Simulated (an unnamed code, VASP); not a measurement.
**TiO2 in VASP and in the unnamed code**

INCAR

```
SYSTEM = TiO2
PREC     = Accurate       ! precision mode
ENCUT    = 520            ! plane-wave cutoff, eV
EDIFF    = 1E-6           ! SCF threshold, eV
ISMEAR   = 0              ! smearing method
SIGMA    = 0.05           ! smearing width, eV
LREAL    = Auto         
LASPH    = .True.         ! aspherical terms in the spheres
NELM     = 100            ! most SCF steps
ALGO     = Normal         ! electronic algorithm
ISIF     = 2              ! what is computed and relaxed
LWAVE    = .False.        ! write WAVECAR
LCHARG   = .True.         ! write CHGCAR
LDIPOL   = .True.       
IDIPOL   = 3            
DIPOL    = 0.5 0.5 0.500
GGA      = PS             ! functional
LELF     = .True.         ! ELF
LVHAR    = .True.       
LVACPOTAV= .True.       
NBANDS   = 73             ! bands
```

Contents of KPOINTS:

```
regular mesh
0
Gamma
  9 6 1
  0 0 0
```

File POSCAR:

```
TiO2
1.0
    2.9389940179      0.0000000000      0.0000000000
    0.0000000000      4.5912476121      0.0000000000
    0.0000000000      0.0000000000     25.9782355250
O Ti
10 5
Direct
    0.5000000000      0.1955612562      0.2887032105
    0.5000000000      0.8044387438      0.3578280092
    0.0000000000      0.3044387438      0.3770704056
    0.0000000000      0.6955612562      0.4461952043
    0.5000000000      0.1955612562      0.4654376007
    0.5000000000      0.8044387438      0.5345623993
    0.0000000000      0.3044387438      0.5538047957
    0.0000000000      0.6955612562      0.6229295944
    0.5000000000      0.1955612562      0.6421719908
    0.5000000000      0.8044387438      0.7112967895
    0.0000000000      0.0000000000      0.3232656099
    0.5000000000      0.5000000000      0.4116328049
    0.0000000000      0.0000000000      0.5000000000
    0.5000000000      0.5000000000      0.5883671951
    0.0000000000      0.0000000000      0.6767343901
```

Input for the unnamed code:

```yaml
crystal:
  lattice:
    - [2.9389940179, 0.0, 0.0]
    - [0.0, 4.5912476121, 0.0]
    - [0.0, 0.0, 25.978235525]
  atoms:
    - { symbol: O, position: [0.5, 0.1955612562, 0.2887032105] }
    - { symbol: Ti, position: [0.0, 0.0, 0.3232656099] }
    - { symbol: O, position: [0.5, 0.8044387438, 0.3578280092] }
    - { symbol: O, position: [0.0, 0.3044387438, 0.3770704056] }
    - { symbol: Ti, position: [0.5, 0.5, 0.4116328049] }
    - { symbol: O, position: [0.0, 0.6955612562, 0.4461952043] }
    - { symbol: O, position: [0.5, 0.1955612562, 0.4654376007] }
    - { symbol: Ti, position: [0.0, 0.0, 0.5] }
    - { symbol: O, position: [0.5, 0.8044387438, 0.5345623993] }
    - { symbol: O, position: [0.0, 0.3044387438, 0.5538047957] }
    - { symbol: Ti, position: [0.5, 0.5, 0.5883671951] }
    - { symbol: O, position: [0.0, 0.6955612562, 0.6229295944] }
    - { symbol: O, position: [0.5, 0.1955612562, 0.6421719908] }
    - { symbol: Ti, position: [0.0, 0.0, 0.6767343901] }
    - { symbol: O, position: [0.5, 0.8044387438, 0.7112967895] }
basis:
  ecutwfc: 420
kpoints:
  mp_grid: { grid: [9, 6, 1] }
hamiltonian:
  xc: pbesol
scf:
  occupations: { method: gaussian, width: 0.05 }
output:
  forces: true
  stress: true
  eigenvalues: true
  write_density: true
  write_potential: true
  elf: true
  volumetric_format: npy
efield:
  axis: 3
  dipole_correction: true
  ramp_width: 0.04
```

Alike in both runs: task single point; functional PBEsol; k mesh 9 × 6 × 1; occupations gaussian, width 0.05 eV; no spin polarisation.

|  | VASP | unnamed code |
| --- | --- | --- |
| version | VASP 6.6.1 | unnamed code |
| potentials or method | VASP PAW PBE potentials, release 64 (O, Ti_sv) | scalar-relativistic, plane waves, PAW |
| plane-wave cutoff (eV) | 520 | 420 |
| valence electrons in the cell | 120 | 120 |

The unnamed code gave:

* gap on the k mesh at the Fermi level (eV): 2.11
* least direct gap on the mesh (eV): 2.14
* rms of the force components (eV/Å): 1.006

Which values does VASP return?

gap on the k mesh at the Fermi level (eV): 2.08; least direct gap on the mesh (eV): 2.11; rms of the force components (eV/Å): 0.995.

VASP's potentials were made for PBE, not for PBEsol. The functional is the same, so the differences come from potentials, cutoffs and numerics. The unnamed code's warnings: xc potential rough in thin density.

Cost of the runs:

- unnamed code: 21 s of wall time on 2 threads of an Intel Xeon 6975P-C (Granite Rapids), started by `dft run input.yaml --threads 2 --pin off --max-ram 5120MiB --backend cpu --events-out ev --progress --plain --runs-dir out`.

Each run was timed once on a host shared with other jobs, which can slow it. A run may also have computed things that aren't shown. The unnamed code was a development build.
